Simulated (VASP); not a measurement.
# PtSe in VASP: settings compared

PtSe is run at these levels: PBE, PBE-based screened hybrid; tasks: single point.

Program: VASP 6.6.1. These are calculated values, not measurements. Logs are shortened: lines on timing, memory, paths and dates and some standing lists are left out, and cuts for length are marked.

## Step 1: The cell of the first run

The typed cell holds 2 atoms: a = 3.958 Å, b = 3.958 Å, c = 3.958 Å, α = 60.00°, β = 60.00°, γ = 60.00°.

## Step 2: Single point, PBE (atoms moved at random)

Contents of INCAR:

```
PREC = Accurate ; ENCUT = 520
EDIFF = 1E-6 ; ISMEAR = -1
SIGMA = 0.05 ; LREAL = F
LASPH = T ; NELM = 100
ALGO = Normal ; ISIF = 2
LWAVE = F ; LCHARG = T
GGA = PE ; LELF = T
LVHAR = T ; NBANDS = 15
```

Contents of KPOINTS:

```
regular mesh
0
Gamma
  8 8 8
```

Contents of POSCAR:

```
PtSe
1.0
    0.0000000000      2.7984111300      2.7984111300
    2.7984111300      0.0000000000      2.7984111300
    2.7984111300      2.7984111300      0.0000000000
Pt Se
1 1
Direct
    0.5043330000      0.4922040000      0.4999620000
    0.0043530000      0.0066350000      0.0002780000
```

Potentials or basis: VASP PAW PBE potentials, release 64 (Pt, Se).

Started as:

```
$ cat potpaw_PBE.64/Pt/POTCAR potpaw_PBE.64/Se/POTCAR > POTCAR
$ mpirun -np 1 vasp_std > vasp.out
```

OUTCAR:

```text
PREC = Accurate
   ENCUT = 520
   EDIFF = 1E-6
   ISMEAR = -1
   LREAL = F
   LASPH = T
   NELM = 100
   ISIF = 2
   GGA = PE

 ion  position               nearest neighbor table
   1  0.504  0.492  0.500-   2 2.76   2 2.76   2 2.80   2 2.80   2 2.84   2 2.84
   2  0.004  0.007  0.000-   1 2.76   1 2.76   1 2.80   1 2.80   1 2.84   1 2.84

  LATTYP: Found a face centered cubic cell.
 ALAT       =     5.5968222600

  Lattice vectors:

 A1 = (   0.0000000000,   2.7984111300,   2.7984111300)
 A2 = (   2.7984111300,   0.0000000000,   2.7984111300)
 A3 = (   2.7984111300,   2.7984111300,   0.0000000000)

Analysis of symmetry for initial positions (statically):
=====================================================================
 Subroutine PRICEL returns:
 Original cell was already a primitive cell.

 Routine SETGRP: Setting up the symmetry group for a
 face centered cubic supercell.

 Subroutine GETGRP returns: Found  1 space group operations
 (whereof  1 operations were pure point group operations)
 out of a pool of 48 trial point group operations.

The static configuration has the point symmetry C_1 .

Analysis of symmetry for dynamics (positions and initial velocities):
=====================================================================
 Subroutine PRICEL returns:
 Original cell was already a primitive cell.

 Routine SETGRP: Setting up the symmetry group for a
 face centered cubic supercell.

 Subroutine GETGRP returns: Found  1 space group operations
 (whereof  1 operations were pure point group operations)
 out of a pool of 48 trial point group operations.

The dynamic configuration has the point symmetry C_1 .

 Subroutine INISYM returns: Found  1 space group operations
 (whereof  1 operations are pure point group operations),
 and found     1 'primitive' translations

----------------------------------------------------------------------------------------

                                     Primitive cell

  volume of cell :      43.8293

  direct lattice vectors                    reciprocal lattice vectors
     0.000000000  2.798411130  2.798411130    -0.178672817  0.178672817  0.178672817
     2.798411130  0.000000000  2.798411130     0.178672817 -0.178672817  0.178672817
     2.798411130  2.798411130  0.000000000     0.178672817  0.178672817 -0.178672817

  length of vectors
     3.957550973  3.957550973  3.957550973     0.309470397  0.309470397  0.309470397

  position of ions in fractional coordinates (direct lattice)
     0.504333000  0.492204000  0.499962000
     0.004353000  0.006635000  0.000278000

  ion indices of the primitive-cell ions
   primitive index   ion index
                 1           1
                 2           2

----------------------------------------------------------------------------------------

 KPOINTS: regular mesh

Automatic generation of k-mesh.
 Grid dimensions read from file:
 generate k-points for:    8    8    8

 Generating k-lattice:

  Cartesian coordinates                     Fractional coordinates (reciprocal lattice)
    -0.022334102  0.022334102  0.022334102     0.125000000  0.000000000  0.000000000
     0.022334102 -0.022334102  0.022334102     0.000000000  0.125000000  0.000000000
     0.022334102  0.022334102 -0.022334102     0.000000000  0.000000000  0.125000000

  Length of vectors
     0.038683800  0.038683800  0.038683800

  Shift w.r.t. Gamma in fractional coordinates (k-lattice)
     0.000000000  0.000000000  0.000000000

 Subroutine IBZKPT returns following result:
 ===========================================

 Found    260 irreducible k-points:

 Following reciprocal coordinates:
            Coordinates               Weight
  0.000000  0.000000  0.000000      1.000000
  0.125000  0.000000  0.000000      2.000000
  0.000000  0.125000  0.000000      2.000000
  0.000000  0.000000  0.125000      2.000000
  0.125000  0.125000  0.125000      2.000000
  0.250000  0.000000  0.000000      2.000000
[... 16 lines left out ...]
  0.125000  0.000000  0.250000      2.000000
  0.125000  0.125000 -0.125000      2.000000
 [... further k-points ...]
   k-points           NKPTS =    260   k-points in BZ     NKDIM =    260   number of bands    NBANDS=     15
   number of dos      NEDOS =    301   number of ions     NIONS =      2
   total plane-waves  NPLWV =  27000
   dimension x,y,z NGX =    30 NGY =   30 NGZ =   30
   dimension x,y,z NGXF=    60 NGYF=   60 NGZF=   60
   ions per type =               1   1
   NGX,Y,Z   is equivalent  to a cutoff of  12.60, 12.60, 12.60 a.u.
   NGXF,Y,Z  is equivalent  to a cutoff of  25.20, 25.20, 25.20 a.u.
 SYSTEM =  unknown system
   PREC   = accura    normal or accurate (medium, high low for compatibility)
   ISTART =      0    job   : 0-new  1-cont  2-samecut
   ICHARG =      2    charge: 1-file 2-atom 10-const
   ISPIN  =      1    spin polarized calculation?
   LNONCOLLINEAR =      F non collinear calculations
   LSORBIT =      F    spin-orbit coupling
   LASPH  =      T    aspherical Exc in radial PAW
   ENCUT  =  520.0 eV  38.22 Ry    6.18 a.u.   7.36  7.36  7.36*2*pi/ulx,y,z
   NELM   =    100;   NELMIN=  2; NELMDL= -5     # of ELM steps
   EDIFF  = 0.1E-05   stopping-criterion for ELM
   LREAL  =      F    real-space projection
   EDIFFG = 0.1E-04   stopping-criterion for IOM
   NSW    =      0    number of steps for IOM
   IBRION =     -1    ionic relax: 0-MD 1-quasi-New 2-CG
   NFREE  =      0    steps in history (QN), initial steepest desc. (CG)
   ISIF   =      2    stress and relaxation
   ISYM   =      2    0-nonsym 1-usesym 2-fastsym
   POTIM  = 0.5000    time-step for ionic-motion
   TEBEG  =    0.0;   TEEND  =   0.0 temperature during run
   PSTRESS=    0.0 pullay stress
   NELECT =      16.0000    total number of electrons
   NUPDOWN=      -1.0000    fix difference up-down
   EMIN   =  10.00;   EMAX   =-10.00  energy-range for DOS
   EFERMI =   0.00;   METHOD = LEGACY
   ISMEAR =    -1;   SIGMA  =   0.05  broadening in eV -4-tet -1-fermi 0-gaus
   EFERMI_NEDOS =   21; number of points for ismear=-14 and -15
   IALGO  =     38    algorithm
   IMIX   =      4    mixing-type and parameters
     AMIX     =   0.40;   BMIX     =  1.00
     AMIX_MAG =   1.60;   BMIX_MAG =  1.00
  volume/ion in A,a.u.               =      21.91       147.89
  Fermi-wavevector in a.u.,A,eV,Ry     =   1.170020  2.211017 18.625654  1.368947
  Thomas-Fermi vector in A             =   2.306485
   LORBIT       =      0    0 simple, 1 ext, 2 COOP (PROOUT), +10 PAW based schemes
   GGA     = PE    functional components
[... 5 lines left out ...]
 non-spin polarized calculation
  energy-cutoff  :      520.00
  volume of cell :       43.83
 maximum number of plane-waves:      1243
 NGX is ok and might be reduce to    30
   NGX = 15   NGY = 15   NGZ = 15

 number of electron      16.0000001 magnetization

 Free energy of the ion-electron system (eV)
  ---------------------------------------------------
  ext. energy  EPLUGINS =         0.00000000
  ---------------------------------------------------
  free energy    TOTEN  =        -9.27929710 eV

  energy without entropy =       -9.26857286  energy(sigma->0) =       -9.27393498

 E-fermi :   5.2210     XC(G=0): -10.6082

 val. band max:        5.1886482668   @ k =   0.0000   0.5000   0.5000
 cond. band min:       5.2227707601   @ k =   0.2500  -0.3750  -0.3750
 fundamental gap:      0.0341224933
 Fermi energy:         5.2210268315

 k-point     1 :       0.0000    0.0000    0.0000
  band No.  band energies     occupation
      1      -8.7573      2.00000
      2       2.7992      2.00000
      3       2.8241      2.00000
      4       2.8746      2.00000
      5       2.8799      2.00000
      6       2.8944      2.00000
      7       4.0601      2.00000
      8       4.0759      2.00000
      9       4.0810      2.00000
     10       5.6964      0.00015
     11      15.3901      0.00000
     12      16.0103      0.00000
     13      16.0419      0.00000
     14      16.0627      0.00000
     15      17.2713      0.00000

 k-point     2 :       0.1250    0.0000    0.0000
  band No.  band energies     occupation
      1      -8.6329      2.00000
      2       2.1010      2.00000
      3       2.2580      2.00000
      4       2.3665      2.00000
      5       2.9745      2.00000
      6       2.9793      2.00000
      7       3.4877      2.00000
      8       4.7941      1.99961
      9       4.8108      1.99945
     10       7.0252      0.00000
     11      13.9839      0.00000
     12      15.2298      0.00000
     13      15.2522      0.00000
     14      16.1418      0.00000
     15      16.9330      0.00000

 k-point     3 :       0.0000    0.1250    0.0000
  band No.  band energies     occupation
      1      -8.6329      2.00000
      2       2.1493      2.00000
      3       2.2437      2.00000
      4       2.3125      2.00000
      5       2.9795      2.00000
      6       2.9800      2.00000
      7       3.5090      2.00000
      8       4.7976      1.99958
      9       4.8001      1.99956
     10       7.0271      0.00000
     11      13.9738      0.00000
     12      15.2420      0.00000
     13      15.2652      0.00000
     14      16.1382      0.00000
     15      16.9189      0.00000

 k-point     4 :       0.0000    0.0000    0.1250
  band No.  band energies     occupation
      1      -8.6329      2.00000
      2       2.1011      2.00000
      3       2.2580      2.00000
      4       2.3665      2.00000
      5       2.9745      2.00000
      6       2.9793      2.00000
      7       3.4877      2.00000
      8       4.7941      1.99961
      9       4.8108      1.99945
     10       7.0252      0.00000
     11      13.9839      0.00000
     12      15.2298      0.00000
     13      15.2522      0.00000
     14      16.1418      0.00000
     15      16.9344      0.00000
[... 307 lines left out ...]
 k-point    22 :       0.0000    0.2500    0.1250
  band No.  band energies     occupation
      1      -8.3494      2.00000
      2       0.7125      2.00000
      3       1.9125      2.00000
      4       2.0604      2.00000
      5       2.9346      2.00000
      6       3.2024      2.00000
      7       3.7405      2.00000
      8       4.8835      1.99766
      9       5.4572      0.01760
     10       9.0465      0.00000
     11      12.0332      0.00000
     12      13.5148      0.00000
     13      14.3924      0.00000
     14      15.6373      0.00000
     15      17.9563      0.00000

 k-point    23 :       0.1250    0.0000    0.2500
  band No.  band energies     occupation
      1      -8.3495      2.00000
      2       0.7171      2.00000
      3       1.8850      2.00000
      4       2.0999      2.00000
      5       2.9208      2.00000
      6       3.2024      2.00000
      7       3.7268      2.00000
      8       4.8953      1.99704
      9       5.4561      0.01800
     10       9.0417      0.00000
     11      12.0332      0.00000
     12      13.5190      0.00000
     13      14.3987      0.00000
     14      15.6367      0.00000
     15      17.9537      0.00000

 k-point    24 :       0.1250    0.1250   -0.1250
  band No.  band energies     occupation
      1      -8.3493      2.00000
      2       0.7108      2.00000
      3       1.9205      2.00000
      4       2.0640      2.00000
      5       2.9365      2.00000
      6       3.1971      2.00000
      7       3.7313      2.00000
      8       4.8834      1.99767
      9       5.4582      0.01728
     10       9.0412      0.00000
     11      12.0397      0.00000
     12      13.5215      0.00000
     13      14.3918      0.00000
     14      15.6255      0.00000
     15      17.9660      0.00000

 [... further k-points ...]
[... 5 lines left out ...]
  --------------------------------------------------------------------------------------
  -------------------------------------------------------------------------------------
  Total       -3.9460675     -3.9735635     -3.9471650      0.0000973      0.0000566      0.0024982
  in kB     -144.2482441   -145.2533593   -144.2883639      0.0035578      0.0020694      0.0913210
  external PRESSURE =    -144.5966558 kB  Pullay stress =       0.0000000 kB

 VOLUME and BASIS-vectors are now :
 -----------------------------------------------------------------------------
  energy-cutoff  :      520.00
  volume of cell :       43.83
      direct lattice vectors                 reciprocal lattice vectors
     0.000000000  2.798411130  2.798411130    -0.178672817  0.178672817  0.178672817
     2.798411130  0.000000000  2.798411130     0.178672817 -0.178672817  0.178672817
     2.798411130  2.798411130  0.000000000     0.178672817  0.178672817 -0.178672817

 POSITION                                       TOTAL-FORCE (eV/Angst)
 -----------------------------------------------------------------------------------
      2.77649      2.81043      2.78872         0.060029      0.001342      0.058782
      0.01935      0.01296      0.03075        -0.060029     -0.001342     -0.058782
 -----------------------------------------------------------------------------------
    total drift:                               -0.000092      0.000026     -0.000155

  FREE ENERGIE OF THE ION-ELECTRON SYSTEM (eV)
  ---------------------------------------------------
  free  energy   TOTEN  =        -9.2792970964 eV

  energy  without entropy=       -9.2685728589  energy(sigma->0) =       -9.27393498
```

Run time: 2.1 min. Hardware: 1 thread of Intel Xeon Platinum 8259CL at 2.50GHz (Skylake/Cascade Lake), shared host; peak memory 0.32 GiB.

What came out:

* Free energy: -9.2793 eV
* Pressure: -14.5 GPa
* Largest force: 0.084 eV/Å
* Band gap on the k mesh: zero (band 8 reaches 7.39 eV, above the bottom of band 9 at 3.99 eV)

Forces in eV/Å, atoms in the order of the input:
```
Pt   0.060  0.001  0.059
Se  -0.060 -0.001 -0.059
```

Caveat: the cell differs from its parent crystal (atoms moved at random); spin-orbit coupling is left out, which moves the levels of the heavy elements.

## Step 3: Single point, PBE

Contents of INCAR:

```
SYSTEM = PtSe
PREC = Accurate
ENCUT = 520
EDIFF = 1E-6
ISMEAR = -1
SIGMA = 0.04
LREAL = .FALSE.
LASPH = .TRUE.
NELM = 60
ALGO = Normal
ISIF = 2
LWAVE = .FALSE.
LCHARG = .FALSE.
GGA = PE
NBANDS = 15
```

Contents of KPOINTS:

```
Automatic mesh
0
G
  5 5 5
  0 0 0
```

Contents of POSCAR:

```
PtSe
1.0
    0.0000000000      2.7984111300      2.7984111300
    2.7984111300      0.0000000000      2.7984111300
    2.7984111300      2.7984111300      0.0000000000
Pt Se
1 1
Direct
    0.5000000000      0.5000000000      0.5000000000
    0.0000000000      0.0000000000      0.0000000000
```

Potentials or basis: VASP PAW PBE potentials, release 64 (Pt, Se).

Started as:

```
$ cat potpaw_PBE.64/Pt/POTCAR potpaw_PBE.64/Se/POTCAR > POTCAR
$ mpirun -np 1 vasp_std > vasp.out
```

Run time: 6.8 s. Hardware: 1 thread of Intel Xeon Platinum 8559C (Emerald Rapids), shared host; peak memory 0.16 GiB.

It converged, with:

```
Free energy            : -9.1741 eV
Pressure               : -14.2 GPa
Band gap on the k mesh : zero (band 8 reaches 7.09 eV, above the bottom of band 9 at 4.02 eV)
```

Levels at points of the mesh, in eV from the Fermi level:
| k point | band 5 | band 6 | band 7 | band 8 | band 9 | band 10 | band 11 | band 12 |
| --- | --- | --- | --- | --- | --- | --- | --- | --- |
| (0.00, 0.00, 0.00) | -2.32 | -2.32 | -1.21 | -1.21 | -1.21 | 0.46 | 10.21 | 10.81 |

Caveat: the k points lie up to 0.39 Å⁻¹ apart; spin-orbit coupling is left out, which moves the levels of the heavy elements.

[end of part 1 of 2]
